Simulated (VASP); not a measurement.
# CaTiS2 (P-3m1) in VASP: single point with PBE

Aim: the single point of CaTiS2 with PBE.

Everything below comes from runs of VASP 6.6.1. Logs are shortened: lines on timing, memory, paths and dates and some standing lists are left out, and cuts for length are marked.

### Step 1. The cell of the first run

Symmetry: P-3m1, No. 164, trigonal system. Conventional cell: a = 3.645 Å, b = 3.645 Å, c = 6.542 Å, α = 90.00°, β = 90.00°, γ = 120.00°. Within 3.7 Å of Ca (site symmetry -3m) lie 6 S at 2.79 Å and 2 Ti at 3.27 Å and 6 Ca at 3.65 Å. Within 3.4 Å of Ti (site symmetry -3m) lie 6 S at 2.55 Å and 2 Ca at 3.27 Å. S (site symmetry 3m) has 3 Ti at 2.55 Å and 3 Ca at 2.79 Å within 3.4 Å.

### Step 2. Single point, PBE

Contents of INCAR:

```
SYSTEM = CaTiS2
PREC     = Accurate       ! precision mode
ENCUT    = 500            ! plane-wave cutoff, eV
EDIFF    = 1E-6           ! SCF threshold, eV
ISMEAR   = -1             ! smearing method
SIGMA    = 0.1            ! smearing width, eV
LREAL    = .False.        ! projectors in reciprocal space
LASPH    = .True.         ! aspherical terms in the spheres
NELM     = 120            ! most SCF steps
ALGO     = Normal         ! electronic algorithm
ISIF     = 2              ! what is computed and relaxed
LWAVE    = .False.        ! write WAVECAR
LCHARG   = .True.         ! write CHGCAR
GGA      = PE             ! functional
LELF     = .True.         ! ELF
LVHAR    = .True.       
NBANDS   = 25             ! bands
GGA_COMPAT= .False.
```

Contents of KPOINTS:

```
Automatic mesh
0
Gamma
  8 8 4
  0 0 0
```

Contents of POSCAR:

```
CaTiS2
1.0
    3.6451379100      0.0000000000      0.0000000000
   -1.8225689500      3.1567820300      0.0000000000
    0.0000000000      0.0000000000      6.5415020000
Ca Ti S
1 1 2
Direct
    0.0000000000      0.0000000000      0.5000000000
    0.0000000000      0.0000000000      0.0000000000
    0.3333333280      0.6666666688      0.7803370006
    0.6666666693      0.3333333312      0.2196629994
```

Potentials or basis: VASP PAW PBE potentials, release 64 (Ca_sv, Ti_sv, S).

Run with:

```console
$ cat potpaw_PBE.64/Ca_sv/POTCAR potpaw_PBE.64/Ti_sv/POTCAR potpaw_PBE.64/S/POTCAR > POTCAR
$ mpirun -np 1 vasp_std > vasp.out
```

OUTCAR:

```text
SYSTEM = CaTiS2
   PREC = Accurate
   ENCUT = 500
   EDIFF = 1E-6
   ISMEAR = -1
   LREAL = .False.
   LASPH = .True.
   NELM = 120
   ISIF = 2
   GGA = PE

 ion  position               nearest neighbor table
   1  0.000  0.000  0.500-   3 2.79   4 2.79   3 2.79   4 2.79   4 2.79   3 2.79
   2  0.000  0.000  0.000-   3 2.55   4 2.55   3 2.55   4 2.55   4 2.55   3 2.55
   3  0.333  0.667  0.780-   2 2.55   2 2.55   2 2.55   1 2.79   1 2.79   1 2.79
   4  0.667  0.333  0.220-   2 2.55   2 2.55   2 2.55   1 2.79   1 2.79   1 2.79

  LATTYP: Found a hexagonal cell.
 ALAT       =     3.6451379100
 C/A-ratio  =     1.7945828557

  Lattice vectors:

 A1 = (   3.6451379100,   0.0000000000,   0.0000000000)
 A2 = (  -1.8225689500,   3.1567820300,   0.0000000000)
 A3 = (   0.0000000000,   0.0000000000,   6.5415020000)

Analysis of symmetry for initial positions (statically):
=====================================================================
 Subroutine PRICEL returns:
 Original cell was already a primitive cell.

 Routine SETGRP: Setting up the symmetry group for a
 hexagonal supercell.

 Subroutine GETGRP returns: Found 12 space group operations
 (whereof 12 operations were pure point group operations)
 out of a pool of 24 trial point group operations.

The static configuration has the point symmetry D_3d.

Analysis of symmetry for dynamics (positions and initial velocities):
=====================================================================
 Subroutine PRICEL returns:
 Original cell was already a primitive cell.

 Routine SETGRP: Setting up the symmetry group for a
 hexagonal supercell.

 Subroutine GETGRP returns: Found 12 space group operations
 (whereof 12 operations were pure point group operations)
 out of a pool of 24 trial point group operations.

The dynamic configuration has the point symmetry D_3d.

 Subroutine INISYM returns: Found 12 space group operations
 (whereof 12 operations are pure point group operations),
 and found     1 'primitive' translations

----------------------------------------------------------------------------------------

                                     Primitive cell

  volume of cell :      75.2724

[... 86 lines left out ...]
   ISPIN  =      1    spin polarized calculation?
   LNONCOLLINEAR =      F non collinear calculations
   LSORBIT =      F    spin-orbit coupling
   LASPH  =      T    aspherical Exc in radial PAW
   ENCUT  =  500.0 eV  36.75 Ry    6.06 a.u.   6.65  6.65 11.93*2*pi/ulx,y,z
   NELM   =    120;   NELMIN=  2; NELMDL= -5     # of ELM steps
   EDIFF  = 0.1E-05   stopping-criterion for ELM
   LREAL  =      F    real-space projection
   EDIFFG = 0.1E-04   stopping-criterion for IOM
   NSW    =      0    number of steps for IOM
   IBRION =     -1    ionic relax: 0-MD 1-quasi-New 2-CG
   NFREE  =      0    steps in history (QN), initial steepest desc. (CG)
   ISIF   =      2    stress and relaxation
   ISYM   =      2    0-nonsym 1-usesym 2-fastsym
   POTIM  = 0.5000    time-step for ionic-motion
   TEBEG  =    0.0;   TEEND  =   0.0 temperature during run
   PSTRESS=    0.0 pullay stress
   NELECT =      34.0000    total number of electrons
   NUPDOWN=      -1.0000    fix difference up-down
   EMIN   =  10.00;   EMAX   =-10.00  energy-range for DOS
   EFERMI =   0.00;   METHOD = LEGACY
   ISMEAR =    -1;   SIGMA  =   0.10  broadening in eV -4-tet -1-fermi 0-gaus
   EFERMI_NEDOS =   21; number of points for ismear=-14 and -15
   IALGO  =     38    algorithm
   IMIX   =      4    mixing-type and parameters
     AMIX     =   0.40;   BMIX     =  1.00
     AMIX_MAG =   1.60;   BMIX_MAG =  1.00
  volume/ion in A,a.u.               =      18.82       126.99
  Fermi-wavevector in a.u.,A,eV,Ry     =   1.256095  2.373675 21.466924  1.577774
  Thomas-Fermi vector in A             =   2.389820
   LORBIT       =      0    0 simple, 1 ext, 2 COOP (PROOUT), +10 PAW based schemes
   GGA     = PE    functional components
   LHFCALC =     F    Hartree Fock is set to
   AEXX    =    0.0000 exact exchange contribution
   IVDW    =     0    specifies the selected vdW correction
   LEPSILON=     F    determine dielectric tensor
   LRPA    =     F    only Hartree local field effects (RPA)
 non-spin polarized calculation
  energy-cutoff  :      500.00
  volume of cell :       75.27
 maximum number of plane-waves:      1944
 NGX is ok and might be reduce to    28

 number of electron      34.0000004 magnetization

 Free energy of the ion-electron system (eV)
  ---------------------------------------------------
  ext. energy  EPLUGINS =         0.00000000
  ---------------------------------------------------
  free energy    TOTEN  =       -24.24491034 eV

  energy without entropy =      -24.15581312  energy(sigma->0) =      -24.20036173

 E-fermi :   7.3122     XC(G=0): -10.3540

 val. band max:        7.3120430152   @ k =   0.2500   0.2500   0.2500
 cond. band min:       7.3605378272   @ k =   0.3750   0.2500   0.0000
 fundamental gap:      0.0484948120
 Fermi energy:         7.3121757795

 k-point     1 :       0.0000    0.0000    0.0000
  band No.  band energies     occupation
      1     -50.4405      2.00000
      2     -34.0254      2.00000
      3     -26.7670      2.00000
      4     -26.7670      2.00000
      5     -26.5711      2.00000
      6     -15.1137      2.00000
[... 661 lines left out ...]
     24      11.4141      0.00000
     25      11.9498      0.00000

 [... further k-points ...]

------------------------ aborting loop because EDIFF is reached ----------------------------------------

  FORCE on cell =-STRESS in cart. coord.  units (eV):
  Direction    XX          YY          ZZ          XY          YZ          ZX
  --------------------------------------------------------------------------------------
  -------------------------------------------------------------------------------------
  Total        0.1801208      0.1801208      0.3005390      0.0000000     -0.0000000      0.0000000
  in kB        3.8338801      3.8338801      6.3969852      0.0000000     -0.0000000      0.0000000
  external PRESSURE =       4.6882485 kB  Pullay stress =       0.0000000 kB

 VOLUME and BASIS-vectors are now :
 -----------------------------------------------------------------------------
  energy-cutoff  :      500.00
  volume of cell :       75.27
      direct lattice vectors                 reciprocal lattice vectors
     3.645137910  0.000000000  0.000000000     0.274338043  0.158389142  0.000000000
    -1.822568950  3.156782030  0.000000000     0.000000000  0.316778286  0.000000000
     0.000000000  0.000000000  6.541502000     0.000000000  0.000000000  0.152870090

 POSITION                                       TOTAL-FORCE (eV/Angst)
 -----------------------------------------------------------------------------------
      0.00000      0.00000      3.27075        -0.000000      0.000000      0.000000
      0.00000      0.00000      0.00000        -0.000000      0.000000      0.000000
     -0.00000      2.10452      5.10458         0.000000     -0.000000     -0.015564
      1.82257      1.05226      1.43693        -0.000000      0.000000      0.015564
 -----------------------------------------------------------------------------------
    total drift:                                0.000005      0.000000     -0.000000

  FREE ENERGIE OF THE ION-ELECTRON SYSTEM (eV)
  ---------------------------------------------------
  free  energy   TOTEN  =       -24.2449103351 eV

  energy  without entropy=      -24.1558131210  energy(sigma->0) =      -24.20036173
```

Wall time 83 s (1 thread of Intel Xeon (Emerald Rapids), shared host); peak memory 0.22 GiB.

What came out:

```yaml
Free_energy: -24.2449 eV
Pressure: 0.5 GPa
Largest_force: 0.016 eV/Å
Band_gap_on_the_k_mesh: zero (bands 17 and 18 overlap by 0.26 eV)
```

Forces on the atoms (eV/Å):
```
Ca   0.000  0.000  0.000
Ti   0.000  0.000  0.000
S    0.000  0.000 -0.016
S    0.000  0.000  0.016
```

Levels at points of the mesh, in eV from the Fermi level:
```
           k point  band 14  band 15  band 16  band 17  band 18  band 19  band 20  band 21
(0.00, 0.00, 0.00)    -2.91    -2.33    -2.33    -0.96    -0.16    -0.16     0.94     0.94
(0.50, 0.00, 0.00)    -4.37    -4.24    -3.51    -1.17     0.66     0.82     1.08     1.70
(0.00, 0.00, 0.50)    -3.95    -2.84    -2.84    -0.03    -0.03     0.20     1.40     1.96
(0.50, 0.00, 0.50)    -4.33    -4.01    -3.78    -0.74     0.55     0.84     1.08     2.05
```

The gap in the log of VASP goes by the Fermi energy; the results here count the filled bands.